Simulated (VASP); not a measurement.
# RaCl2 (P-3m1) in VASP: further runs

RaCl2 is run at these levels: PBE; tasks: single point, relaxation of shape and atoms at fixed volume.

Program: VASP 6.6.1. These are calculated values, not measurements. Logs are shortened: lines on timing, memory, paths and dates and some standing lists are left out, and cuts for length are marked.

### 1 The cell of the first run

The structure is trigonal, space group P-3m1 (No. 164). Conventional cell: a = 4.807 Å, b = 4.807 Å, c = 7.755 Å, α = 90.00°, β = 90.00°, γ = 120.00°. Ra (site symmetry -3m) has 6 Cl at 3.39 Å within 4.5 Å. Cl (site symmetry 3m) has 3 Ra at 3.39 Å within 4.5 Å.

### 2 Single point, PBE

File INCAR:

```
ALGO     = Normal         # electronic algorithm
EDIFF    = 1E-6           # SCF threshold, eV
ENCUT    = 520            # plane-wave cutoff, eV
GGA      = PE             # functional
ISIF     = 2              # what is computed and relaxed
ISMEAR   = 0              # smearing method
LASPH    = T              # aspherical terms in the spheres
LCHARG   = F              # write CHGCAR
LREAL    = F              # projectors in reciprocal space
LWAVE    = F              # write WAVECAR
NBANDS   = 19             # bands
NELM     = 100            # most SCF steps
PREC     = Accurate       # precision mode
SIGMA    = 0.05           # smearing width, eV
```

File KPOINTS:

```
k-points
0
Gamma
  6 6 4
```

File POSCAR:

```
RaCl2
1.0
    4.8073091933      0.0000000000      0.0000000000
   -2.4036545966      4.1632518852      0.0000000000
    0.0000000000      0.0000000000      7.7551874721
Ra Cl
1 2
Direct
    0.0000000000      0.0000000000      0.0000000000
    0.3333333333      0.6666666667      0.2520000000
    0.6666666667      0.3333333333      0.7480000000
```

Potentials or basis: VASP PAW PBE potentials, release 64 (Ra_sv, Cl).

Command:

```bash
> cat potpaw_PBE.64/Ra_sv/POTCAR potpaw_PBE.64/Cl/POTCAR > POTCAR
> mpirun -np 1 vasp_std > vasp.out
```

OUTCAR:

```text
EDIFF = 1E-6
   ENCUT = 520
   GGA = PE
   ISIF = 2
   ISMEAR = 0
   LASPH = T
   LREAL = F
   NELM = 100
   PREC = Accurate

 ion  position               nearest neighbor table
   1  0.000  0.000  0.000-
   2  0.333  0.667  0.252-
   3  0.667  0.333  0.748-

  LATTYP: Found a hexagonal cell.
 ALAT       =     4.8073091933
 C/A-ratio  =     1.6132075471

  Lattice vectors:

 A1 = (   4.8073091933,   0.0000000000,   0.0000000000)
 A2 = (  -2.4036545966,   4.1632518852,   0.0000000000)
 A3 = (   0.0000000000,   0.0000000000,   7.7551874721)

Analysis of symmetry for initial positions (statically):
=====================================================================
 Subroutine PRICEL returns:
 Original cell was already a primitive cell.

 Routine SETGRP: Setting up the symmetry group for a
 hexagonal supercell.

 Subroutine GETGRP returns: Found 12 space group operations
 (whereof 12 operations were pure point group operations)
 out of a pool of 24 trial point group operations.

The static configuration has the point symmetry D_3d.

Analysis of symmetry for dynamics (positions and initial velocities):
=====================================================================
 Subroutine PRICEL returns:
 Original cell was already a primitive cell.

 Routine SETGRP: Setting up the symmetry group for a
 hexagonal supercell.

 Subroutine GETGRP returns: Found 12 space group operations
 (whereof 12 operations were pure point group operations)
 out of a pool of 24 trial point group operations.

The dynamic configuration has the point symmetry D_3d.

 Subroutine INISYM returns: Found 12 space group operations
 (whereof 12 operations are pure point group operations),
 and found     1 'primitive' translations

----------------------------------------------------------------------------------------

                                     Primitive cell

  volume of cell :     155.2126

  direct lattice vectors                    reciprocal lattice vectors
     4.807309193  0.000000000  0.000000000     0.208016576  0.120098426  0.000000000
    -2.403654597  4.163251885  0.000000000     0.000000000  0.240196853  0.000000000
     0.000000000  0.000000000  7.755187472     0.000000000  0.000000000  0.128945948

  length of vectors
     4.807309193  4.807309193  7.755187472     0.240196853  0.240196853  0.128945948

  position of ions in fractional coordinates (direct lattice)
     0.000000000  0.000000000  0.000000000
     0.333333333  0.666666667  0.252000000
     0.666666667  0.333333333  0.748000000

  ion indices of the primitive-cell ions
   primitive index   ion index
                 1           1
                 2           2
                 3           3

----------------------------------------------------------------------------------------

 KPOINTS: k-points

Automatic generation of k-mesh.
 Grid dimensions read from file:
 generate k-points for:    6    6    4

 Generating k-lattice:

  Cartesian coordinates                     Fractional coordinates (reciprocal lattice)
     0.034669429  0.020016404  0.000000000     0.166666667  0.000000000  0.000000000
     0.000000000  0.040032809  0.000000000     0.000000000  0.166666667  0.000000000
     0.000000000  0.000000000  0.032236487     0.000000000  0.000000000  0.250000000

  Length of vectors
     0.040032809  0.040032809  0.032236487

  Shift w.r.t. Gamma in fractional coordinates (k-lattice)
     0.000000000  0.000000000  0.000000000

 Subroutine IBZKPT returns following result:
 ===========================================

 Found     24 irreducible k-points:

 Following reciprocal coordinates:
            Coordinates               Weight
  0.000000  0.000000  0.000000      1.000000
  0.166667  0.000000  0.000000      6.000000
  0.333333 -0.000000  0.000000      6.000000
  0.500000 -0.000000  0.000000      3.000000
  0.166667  0.166667  0.000000      6.000000
  0.333333  0.166667  0.000000     12.000000
[... 16 lines left out ...]
  0.333333  0.166667  0.500000     12.000000
  0.333333  0.333333  0.500000      2.000000
   k-points           NKPTS =     24   k-points in BZ     NKDIM =     24   number of bands    NBANDS=     19
   number of dos      NEDOS =    301   number of ions     NIONS =      3
   total plane-waves  NPLWV =  77760
   dimension x,y,z NGX =    36 NGY =   36 NGZ =   60
   dimension x,y,z NGXF=    72 NGYF=   72 NGZF=  120
   ions per type =               1   2
   NGX,Y,Z   is equivalent  to a cutoff of  12.45, 12.45, 12.86 a.u.
   NGXF,Y,Z  is equivalent  to a cutoff of  24.90, 24.90, 25.72 a.u.
 SYSTEM =  unknown system
   PREC   = accura    normal or accurate (medium, high low for compatibility)
   ISTART =      0    job   : 0-new  1-cont  2-samecut
   ICHARG =      2    charge: 1-file 2-atom 10-const
   ISPIN  =      1    spin polarized calculation?
   LNONCOLLINEAR =      F non collinear calculations
   LSORBIT =      F    spin-orbit coupling
   LASPH  =      T    aspherical Exc in radial PAW
   ENCUT  =  520.0 eV  38.22 Ry    6.18 a.u.   8.94  8.94 14.42*2*pi/ulx,y,z
   NELM   =    100;   NELMIN=  2; NELMDL= -5     # of ELM steps
   EDIFF  = 0.1E-05   stopping-criterion for ELM
   LREAL  =      F    real-space projection
   EDIFFG = 0.1E-04   stopping-criterion for IOM
   NSW    =      0    number of steps for IOM
   IBRION =     -1    ionic relax: 0-MD 1-quasi-New 2-CG
   NFREE  =      0    steps in history (QN), initial steepest desc. (CG)
   ISIF   =      2    stress and relaxation
   ISYM   =      2    0-nonsym 1-usesym 2-fastsym
   POTIM  = 0.5000    time-step for ionic-motion
   TEBEG  =    0.0;   TEEND  =   0.0 temperature during run
   PSTRESS=    0.0 pullay stress
   NELECT =      24.0000    total number of electrons
   NUPDOWN=      -1.0000    fix difference up-down
   EMIN   =  10.00;   EMAX   =-10.00  energy-range for DOS
   EFERMI =   0.00;   METHOD = LEGACY
   ISMEAR =     0;   SIGMA  =   0.05  broadening in eV -4-tet -1-fermi 0-gaus
   EFERMI_NEDOS =   21; number of points for ismear=-14 and -15
   IALGO  =     38    algorithm
   IMIX   =      4    mixing-type and parameters
     AMIX     =   0.40;   BMIX     =  1.00
     AMIX_MAG =   1.60;   BMIX_MAG =  1.00
  volume/ion in A,a.u.               =      51.74       349.14
  Fermi-wavevector in a.u.,A,eV,Ry     =   0.878691  1.660485 10.505032  0.772098
  Thomas-Fermi vector in A             =   1.998812
   LORBIT       =      0    0 simple, 1 ext, 2 COOP (PROOUT), +10 PAW based schemes
   GGA     = PE    functional components
   LHFCALC =     F    Hartree Fock is set to
   AEXX    =    0.0000 exact exchange contribution
   IVDW    =     0    specifies the selected vdW correction
   LEPSILON=     F    determine dielectric tensor
   LRPA    =     F    only Hartree local field effects (RPA)
 non-spin polarized calculation
 Gauss-broadening in eV      SIGMA  =   0.05
  energy-cutoff  :      520.00
  volume of cell :      155.21
 maximum number of plane-waves:      4209
   NGX = 17   NGY = 17   NGZ = 29

 number of electron      23.9999996 magnetization

 Free energy of the ion-electron system (eV)
  ---------------------------------------------------
  ext. energy  EPLUGINS =         0.00000000
  ---------------------------------------------------
  free energy    TOTEN  =       -11.64931559 eV

  energy without entropy =      -11.64931559  energy(sigma->0) =      -11.64931559

 E-fermi :  -2.1842     XC(G=0):  -6.3575

 val. band max:       -2.4387656914   @ k =   0.0000   0.0000   0.0000
 cond. band min:       1.9194355900   @ k =   0.0000   0.0000   0.0000
 fundamental gap:      4.3582012815
 Fermi energy:        -2.1842241339

 k-point     1 :       0.0000    0.0000    0.0000
  band No.  band energies     occupation
      1     -30.0794      2.00000
      2     -14.4598      2.00000
      3     -14.3814      2.00000
      4     -11.6634      2.00000
      5     -11.6634      2.00000
      6     -11.4917      2.00000
[... 11 lines left out ...]
     18       5.1741      0.00000
     19       5.1741      0.00000

 k-point     2 :       0.1667    0.0000    0.0000
  band No.  band energies     occupation
      1     -30.0769      2.00000
      2     -14.4355      2.00000
      3     -14.4020      2.00000
      4     -11.6883      2.00000
      5     -11.6835      2.00000
      6     -11.5310      2.00000
[... 11 lines left out ...]
     18       5.3143      0.00000
     19       6.1441      0.00000

 k-point     3 :       0.3333   -0.0000    0.0000
  band No.  band energies     occupation
      1     -30.0720      2.00000
      2     -14.4573      2.00000
      3     -14.3708      2.00000
      4     -11.7527      2.00000
      5     -11.7231      2.00000
      6     -11.5937      2.00000
[... 11 lines left out ...]
     18       5.6259      0.00000
     19       6.5092      0.00000

 k-point     4 :       0.5000   -0.0000    0.0000
  band No.  band energies     occupation
      1     -30.0695      2.00000
      2     -14.4808      2.00000
      3     -14.3413      2.00000
      4     -11.7928      2.00000
      5     -11.7426      2.00000
      6     -11.6168      2.00000
[... 11 lines left out ...]
     18       5.9830      0.00000
     19       6.1920      0.00000

 k-point     5 :       0.1667    0.1667    0.0000
  band No.  band energies     occupation
      1     -30.0732      2.00000
      2     -14.4306      2.00000
      3     -14.4005      2.00000
      4     -11.7266      2.00000
      5     -11.7167      2.00000
      6     -11.5849      2.00000
[... 11 lines left out ...]
     18       5.5118      0.00000
     19       6.8029      0.00000
[... 334 lines left out ...]
      2     -14.4756      2.00000
      3     -14.3470      2.00000
      4     -11.7934      2.00000
      5     -11.7426      2.00000
      6     -11.6161      2.00000
[... 11 lines left out ...]
     18       5.9268      0.00000
     19       6.3299      0.00000

 k-point    22 :       0.1667    0.1667    0.5000
  band No.  band energies     occupation
      1     -30.0732      2.00000
      2     -14.4194      2.00000
      3     -14.4120      2.00000
      4     -11.7266      2.00000
      5     -11.7158      2.00000
      6     -11.5852      2.00000
[... 11 lines left out ...]
     18       5.5444      0.00000
     19       6.3309      0.00000

 k-point    23 :       0.3333    0.1667    0.5000
  band No.  band energies     occupation
      1     -30.0695      2.00000
      2     -14.4498      2.00000
      3     -14.3740      2.00000
      4     -11.7712      2.00000
      5     -11.7448      2.00000
      6     -11.6370      2.00000
[... 11 lines left out ...]
     18       5.9710      0.00000
     19       6.2585      0.00000

 k-point    24 :       0.3333    0.3333    0.5000
  band No.  band energies     occupation
      1     -30.0683      2.00000
      2     -14.4110      2.00000
      3     -14.4110      2.00000
      4     -11.7564      2.00000
      5     -11.7564      2.00000
      6     -11.6828      2.00000
[... 11 lines left out ...]
     18       5.5182      0.00000
     19       6.3217      0.00000

------------------------ aborting loop because EDIFF is reached ----------------------------------------

  FORCE on cell =-STRESS in cart. coord.  units (eV):
  Direction    XX          YY          ZZ          XY          YZ          ZX
  --------------------------------------------------------------------------------------
  -------------------------------------------------------------------------------------
  Total       -1.5689345     -1.5689345     -4.4961469     -0.0000000      0.0000000      0.0000000
  in kB      -16.1952756    -16.1952756    -46.4113321     -0.0000000      0.0000000      0.0000000
  external PRESSURE =     -26.2672944 kB  Pullay stress =       0.0000000 kB

 VOLUME and BASIS-vectors are now :
 -----------------------------------------------------------------------------
  energy-cutoff  :      520.00
  volume of cell :      155.21
      direct lattice vectors                 reciprocal lattice vectors
     4.807309193  0.000000000  0.000000000     0.208016576  0.120098426  0.000000000
    -2.403654597  4.163251885  0.000000000     0.000000000  0.240196853  0.000000000
     0.000000000  0.000000000  7.755187472     0.000000000  0.000000000  0.128945948

 POSITION                                       TOTAL-FORCE (eV/Angst)
 -----------------------------------------------------------------------------------
      0.00000      0.00000      0.00000         0.000000      0.000000      0.000000
     -0.00000      2.77550      1.95431        -0.000000      0.000000     -1.124880
      2.40365      1.38775      5.80088         0.000000      0.000000      1.124880
 -----------------------------------------------------------------------------------
    total drift:                                0.000000      0.000000     -0.000000

  FREE ENERGIE OF THE ION-ELECTRON SYSTEM (eV)
  ---------------------------------------------------
  free  energy   TOTEN  =       -11.6493155913 eV

  energy  without entropy=      -11.6493155913  energy(sigma->0) =      -11.64931559
```

It took 29 s on 1 thread of Intel Xeon 6975P-C (Granite Rapids), shared host; peak memory 0.3 GiB.

What came out:

| Quantity | Value |
| --- | --- |
| Free energy | -11.6493 eV |
| Pressure | -2.6 GPa |
| Largest force | 1.125 eV/Å |
| Band gap on the k mesh | 4.36 eV |

Forces in eV/Å, atoms in the order of the input:
```
Ra   0.000  0.000  0.000
Cl   0.000  0.000 -1.125
Cl   0.000  0.000  1.125
```

Levels at points of the mesh, in eV from the valence-band top:
| k point | band 9 | band 10 | band 11 | band 12 | band 13 | band 14 | band 15 | band 16 |
| --- | --- | --- | --- | --- | --- | --- | --- | --- |
| (0.00, 0.00, 0.00) | -0.34 | -0.01 | -0.01 | 0.00 | 4.36 | 6.05 | 6.23 | 6.23 |
| (0.50, 0.00, 0.00) | -0.31 | -0.22 | -0.12 | -0.09 | 4.98 | 6.93 | 7.27 | 7.50 |
| (0.00, 0.00, 0.50) | -0.32 | -0.23 | -0.04 | -0.04 | 4.79 | 6.17 | 6.21 | 6.21 |
| (0.50, 0.00, 0.50) | -0.34 | -0.28 | -0.04 | -0.03 | 5.02 | 6.84 | 7.36 | 7.51 |

Caveat: spin-orbit coupling is left out, which moves the levels of the heavy elements; this functional lacks dispersion, which binds layers or chains, so the pressure and a relaxed spacing across them are unreliable; forces of over 1 eV/Å act on the atoms, so gaps and moduli don't describe the material at rest. A k mesh can miss the band edges.

[end of part 1 of 2]
